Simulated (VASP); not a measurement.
# SiC (F-43m) in VASP: elastic constants with PBE

Aim: the elastic constants of SiC with PBE.

Program: VASP 6.6.1. These are calculated values, not measurements. Logs are shortened: lines on timing, memory, paths and dates and some standing lists are left out, and cuts for length are marked.

### 1 The cell of the first run

Symmetry: F-43m, No. 216, cubic system. Conventional cell: a = 4.358 Å, b = 4.358 Å, c = 4.358 Å, α = 90.00°, β = 90.00°, γ = 90.00°. Within 2.5 Å of Si (site symmetry -43m) lie 4 C at 1.89 Å. C (site symmetry -43m) has 4 Si at 1.89 Å within 2.5 Å.

### 2 Elastic constants, PBE

File INCAR:

```
PREC = Accurate
ENCUT = 600
EDIFF = 1E-8
ISMEAR = 0
SIGMA = 0.01
LREAL = False
LASPH = True
NELM = 120
ALGO = Normal
ISIF = 3
LWAVE = False
LCHARG = False
GGA = PE
IBRION = 6
NFREE = 2
POTIM = 0.015
NSW = 1
GGA_COMPAT = False
```

File KPOINTS:

```
regular mesh
0
Gamma
  9 9 9
```

File POSCAR:

```
SiC
1.0
    0.0000000000      2.1790000000      2.1790000000
    2.1790000000      0.0000000000      2.1790000000
    2.1790000000      2.1790000000      0.0000000000
Si C
1 1
Direct
    0.0000000000      0.0000000000      0.0000000000
    0.2500000000      0.2500000000      0.2500000000
```

Potentials or basis: VASP PAW PBE potentials, release 64 (Si, C).

The run is started by

```console
cat potpaw_PBE.64/Si/POTCAR potpaw_PBE.64/C/POTCAR > POTCAR
mpirun -np 1 vasp_std > vasp.out
```

OUTCAR:

```text
PREC = Accurate
   ENCUT = 600
   EDIFF = 1E-8
   ISMEAR = 0
   LREAL = False
   LASPH = True
   NELM = 120
   ISIF = 3
   GGA = PE
   IBRION = 6
   NFREE = 2
   POTIM = 0.015
   NSW = 1

 ion  position               nearest neighbor table
   1  0.000  0.000  0.000-   2 1.89   2 1.89   2 1.89   2 1.89
   2  0.250  0.250  0.250-   1 1.89   1 1.89   1 1.89   1 1.89

  LATTYP: Found a face centered cubic cell.
 ALAT       =     4.3580000000

  Lattice vectors:

 A1 = (   0.0000000000,   2.1790000000,   2.1790000000)
 A2 = (   2.1790000000,   0.0000000000,   2.1790000000)
 A3 = (   2.1790000000,   2.1790000000,   0.0000000000)

Analysis of symmetry for initial positions (statically):
=====================================================================
 Subroutine PRICEL returns:
 Original cell was already a primitive cell.

 Routine SETGRP: Setting up the symmetry group for a
 face centered cubic supercell.

 Subroutine GETGRP returns: Found 24 space group operations
 (whereof 24 operations were pure point group operations)
 out of a pool of 48 trial point group operations.

The static configuration has the point symmetry T_d .

Analysis of symmetry for dynamics (positions and initial velocities):
=====================================================================
 Subroutine PRICEL returns:
 Original cell was already a primitive cell.

 Routine SETGRP: Setting up the symmetry group for a
 face centered cubic supercell.

 Subroutine GETGRP returns: Found 24 space group operations
 (whereof 24 operations were pure point group operations)
 out of a pool of 48 trial point group operations.

The dynamic configuration has the point symmetry T_d .

 Subroutine INISYM returns: Found 24 space group operations
 (whereof 24 operations are pure point group operations),
 and found     1 'primitive' translations

----------------------------------------------------------------------------------------

                                     Primitive cell

  volume of cell :      20.6920

  direct lattice vectors                    reciprocal lattice vectors
     0.000000000  2.179000000  2.179000000    -0.229463056  0.229463056  0.229463056
     2.179000000  0.000000000  2.179000000     0.229463056 -0.229463056  0.229463056
     2.179000000  2.179000000  0.000000000     0.229463056  0.229463056 -0.229463056

  length of vectors
     3.081571352  3.081571352  3.081571352     0.397441672  0.397441672  0.397441672

  position of ions in fractional coordinates (direct lattice)
     0.000000000  0.000000000  0.000000000
     0.250000000  0.250000000  0.250000000

  ion indices of the primitive-cell ions
   primitive index   ion index
                 1           1
                 2           2

----------------------------------------------------------------------------------------

 KPOINTS: regular mesh

Automatic generation of k-mesh.
 Grid dimensions read from file:
 generate k-points for:    9    9    9

 Generating k-lattice:

  Cartesian coordinates                     Fractional coordinates (reciprocal lattice)
    -0.025495895  0.025495895  0.025495895     0.111111111  0.000000000  0.000000000
     0.025495895 -0.025495895  0.025495895     0.000000000  0.111111111  0.000000000
[... 104 lines left out ...]
  ext. energy  EPLUGINS =         0.00000000
  ---------------------------------------------------
  free energy    TOTEN  =       -15.05885993 eV

  energy without entropy =      -15.05885993  energy(sigma->0) =      -15.05885993

------------------------ aborting loop because EDIFF is reached ----------------------------------------

  FORCE on cell =-STRESS in cart. coord.  units (eV):
  Direction    XX          YY          ZZ          XY          YZ          ZX
  --------------------------------------------------------------------------------------
  -------------------------------------------------------------------------------------
  Total        0.3969083      0.3969083      0.3969083     -0.0000000      0.0000000     -0.0000000
  in kB       30.7325804     30.7325804     30.7325804     -0.0000000      0.0000000     -0.0000000
  external PRESSURE =      30.7325804 kB  Pullay stress =       0.0000000 kB
[... 89 lines left out ...]
  FREE ENERGIE OF THE ION-ELECTRON SYSTEM (eV)
  ---------------------------------------------------
  free  energy   TOTEN  =       -15.0471448981 eV

  energy  without entropy=      -15.0471448981  energy(sigma->0) =      -15.04714490

[... ionic steps 4 to 14 ...]

--------------------------------------- Ionic step       15  -------------------------------------------

 number of electron       8.0000000 magnetization

------------------------ aborting loop because EDIFF is reached ----------------------------------------
[... 67 lines left out ...]
--------------------------------------- Ionic step       17  -------------------------------------------

 number of electron       8.0000000 magnetization

 Free energy of the ion-electron system (eV)
  ---------------------------------------------------
  ext. energy  EPLUGINS =         0.00000000
  ---------------------------------------------------
  free energy    TOTEN  =       -15.05670036 eV

  energy without entropy =      -15.05670036  energy(sigma->0) =      -15.05670036

 E-fermi :   8.2852     XC(G=0): -11.3560

 val. band max:        8.1773129035   @ k =   0.0000   0.0000   0.0000
 cond. band min:       9.6085286137   @ k =   0.4444   0.4444   0.0000
 fundamental gap:      1.4312157102
 Fermi energy:         8.2852004231

 k-point     1 :       0.0000    0.0000    0.0000
  band No.  band energies     occupation
      1      -7.2968      2.00000
      2       8.0343      2.00000
      3       8.1070      2.00000
      4       8.1773      2.00000
      5      14.3390      0.00000
      6      15.3848      0.00000
      7      15.4141      0.00000
      8      15.4454      0.00000
[... 243 lines left out ...]
 k-point    24 :       0.4444    0.4444    0.0000
  band No.  band energies     occupation
      1      -2.7426      2.00000
      2       0.8341      2.00000
      3       4.9879      2.00000
      4       4.9883      2.00000
      5       9.6085      0.00000
      6      12.5251      0.00000
      7      21.8753      0.00000
      8      21.8777      0.00000

 [... further k-points ...]
[... 5 lines left out ...]
  --------------------------------------------------------------------------------------
  -------------------------------------------------------------------------------------
  Total        0.3967118      0.4020635      0.4020635      0.0000000      0.1250047      0.0000000
  in kB       30.7173658     31.1317530     31.1317530      0.0000000      9.6791060      0.0000000
  external PRESSURE =      30.9936239 kB  Pullay stress =       0.0000000 kB
[... 17 lines left out ...]
  FREE ENERGIE OF THE ION-ELECTRON SYSTEM (eV)
  ---------------------------------------------------
  free  energy   TOTEN  =       -15.0567003618 eV

  energy  without entropy=      -15.0567003618  energy(sigma->0) =      -15.05670036

 INTERNAL STRAIN TENSORS FROM STRAINED CELLS
 ============================================

 INTERNAL STRAIN TENSOR FOR ION    1 for displacements in x,y,z  (eV/Angst):
          X           Y           Z          XY          YZ          ZX
  --------------------------------------------------------------------------------
  x    -0.00000     0.00000    -0.00000    -0.00000     8.33304     0.00000
  y    -0.00000    -0.00000    -0.00000     0.00000     0.00000     8.33324
  z    -0.00000     0.00000    -0.00000     8.33315    -0.00000     0.00000

 INTERNAL STRAIN TENSORS FROM DISPLACED ATOMS
 ============================================

 INTERNAL STRAIN TENSOR FOR ION    1 for displacements in x,y,z  (eV/Angst):
          X           Y           Z          XY          YZ          ZX
  --------------------------------------------------------------------------------
  x    -0.00000    -0.00000    -0.00000     0.00000     8.32909     0.00000
  y     0.00000    -0.00000     0.00000     0.00000     0.00000     8.32909
  z    -0.00000    -0.00000    -0.00000     8.32909     0.00000     0.00000

 INTERNAL STRAIN TENSOR FOR ION    2 for displacements in x,y,z  (eV/Angst):
          X           Y           Z          XY          YZ          ZX
  --------------------------------------------------------------------------------
  x     0.00000     0.00000     0.00000     0.00000    -8.33067     0.00000
  y     0.00000     0.00000     0.00000     0.00000     0.00000    -8.33067
  z     0.00000     0.00000     0.00000    -8.33067     0.00000     0.00000

 Eigenvectors and eigenvalues of the dynamical matrix
 ----------------------------------------------------

   1 f  =   23.612879 THz   148.364096 2PiTHz  787.640869 cm-1    97.654978 meV
             X         Y         Z           dx          dy          dz
      0.000000  0.000000  0.000000     0.000000    0.547333    0.000000
      1.089500  1.089500  1.089500     0.000000   -0.836915    0.000000
[... 21 lines left out ...]
   6 f/i=    0.000444 THz     0.002787 2PiTHz    0.014798 cm-1     0.001835 meV
             X         Y         Z           dx          dy          dz
      0.000000  0.000000  0.000000     0.000000    0.000000    0.836915
      1.089500  1.089500  1.089500     0.000000    0.000000    0.547333

--------------------------------------------------------------------------------------------------------

 ELASTIC MODULI CONTR FROM IONIC RELAXATION (kBar)
 Direction    XX          YY          ZZ          XY          YZ          ZX
 --------------------------------------------------------------------------------
 XX          -0.0000     -0.0000     -0.0000      0.0000      0.0000      0.0000
 YY          -0.0000     -0.0000     -0.0000      0.0000      0.0000      0.0000
 ZZ          -0.0000     -0.0000     -0.0000      0.0000      0.0000      0.0000
 XY           0.0000      0.0000      0.0000   -279.9175      0.0000     -0.0000
 YZ           0.0000      0.0000      0.0000      0.0000   -279.9175      0.0000
 ZX           0.0000      0.0000      0.0000     -0.0000      0.0000   -279.9175
 --------------------------------------------------------------------------------

 TOTAL ELASTIC MODULI (kBar)
 Direction    XX          YY          ZZ          XY          YZ          ZX
 --------------------------------------------------------------------------------
 XX        3920.9362   1353.5944   1353.5944      0.0000     -0.0000      0.0000
 YY        1353.5944   3920.9362   1353.5944      0.0000      0.0000      0.0000
 ZZ        1353.5944   1353.5944   3920.9362      0.0000      0.0000      0.0000
 XY           0.0000      0.0000      0.0000   2465.1027      0.0000     -0.0000
 YZ          -0.0000      0.0000      0.0000      0.0000   2465.1027      0.0000
 ZX           0.0000      0.0000      0.0000     -0.0000      0.0000   2465.1027
 --------------------------------------------------------------------------------
```

Run time: 9.7 min. Hardware: 1 thread of Intel Xeon 8259CL, shared host; peak memory 0.23 GiB.

What came out:

```yaml
Elastic_constants_C11_C12_C44: 395, 138, 247 GPa
Voigt_bulk_modulus: 224 GPa
Highest_phonon_frequency_at_Γ_LO-TO_splitting_left_out: 788 cm⁻¹
```

Phonon frequencies in cm⁻¹ (negative: imaginary):
```tsv
q point	frequencies
(0.000, 0.000, 0.000)	0 0 0 788 788 788
```

Elastic tensor in Voigt notation (GPa, in the Cartesian axes of the cell as first typed):
```
395 138 138   0   0   0
138 395 138   0   0   0
138 138 395   0   0   0
  0   0   0 247   0   0
  0   0   0   0 247   0
  0   0   0   0   0 247
```

Clamped-ion elastic tensor (GPa):
```
395 138 138   0   0   0
138 395 138   0   0   0
138 138 395   0   0   0
  0   0   0 275   0   0
  0   0   0   0 275   0
  0   0   0   0   0 275
```

Note on the elastic constants: the cell is under a pressure of 3.1 GPa, the mean of the first three numbers on the first "in kB" line of OUTCAR. VASP's IBRION = 6 tables leave the pressure out of the nine constants of the upper-left block (C11, C12, …, C33). This is a convention, and it matters only for a stressed cell: the moduli and the test of stability need the slopes of stress against strain, which include it. So 3.1 GPa was added to those nine, and the others, such as C44, are unchanged. That makes C11 395 GPa in place of 392, and the Voigt bulk modulus 224 GPa in place of 221. The table in the OUTCAR excerpt is as VASP printed it.

Caveat: the cell is under stress, which shifts elastic constants.
